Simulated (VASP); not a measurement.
Wanted: the native input for a VASP 6.6.1 run.

| Property | Result |
| --- | --- |
| Task | single point |
| Functional | PBE |
| Potentials or basis | VASP PAW PBE potentials, release 64 (Mg) |
| Cutoff | 520 eV |
| k mesh | 14 × 14 × 14 |
| Occupations | gaussian, width 0.1 eV |
| Spin | no spin polarisation |
| Dipole correction | no |
| Further INCAR settings | ALGO = Fast; EDIFF = 1e-06; NBANDS = 7 |

The structure of Mg lies in POSCAR:

```
Mg
1.0
    2.7409020145     -1.5999983495     -0.4109630432
    2.7409020145      1.5999983495     -0.4109630432
   -1.4403160679      0.0000000000      2.8576289247
Mg
1
Direct
    0.3864728768      0.3864728768      0.2738981471
```

One way to write it, as run:

INCAR

```
  ALGO = Fast
  EDIFF = 1E-6
  ENCUT = 520
  GGA = PE
  ISIF = 2
  ISMEAR = 0
  LASPH = True
  LCHARG = False
  LREAL = False
  LWAVE = False
  NBANDS = 7
  NELM = 80
  PREC = Accurate
  SIGMA = 0.1
```

KPOINTS

```
k-points
0
Gamma
  14 14 14
```

Potentials or basis: VASP PAW PBE potentials, release 64 (Mg).

The run is started by

```sh
$ cat potpaw_PBE.64/Mg/POTCAR > POTCAR
$ mpirun -np 1 vasp_std > vasp.out
```

It gave:

```
Pressure               : -0.1 GPa
Band gap on the k mesh : zero (band 1 reaches 3.58 eV, above the bottom of band 2 at 1.29 eV)
```

It took 38 s on 1 thread of AMD EPYC 9R45 (Zen 5), on a shared host, peak memory 0.21 GiB.
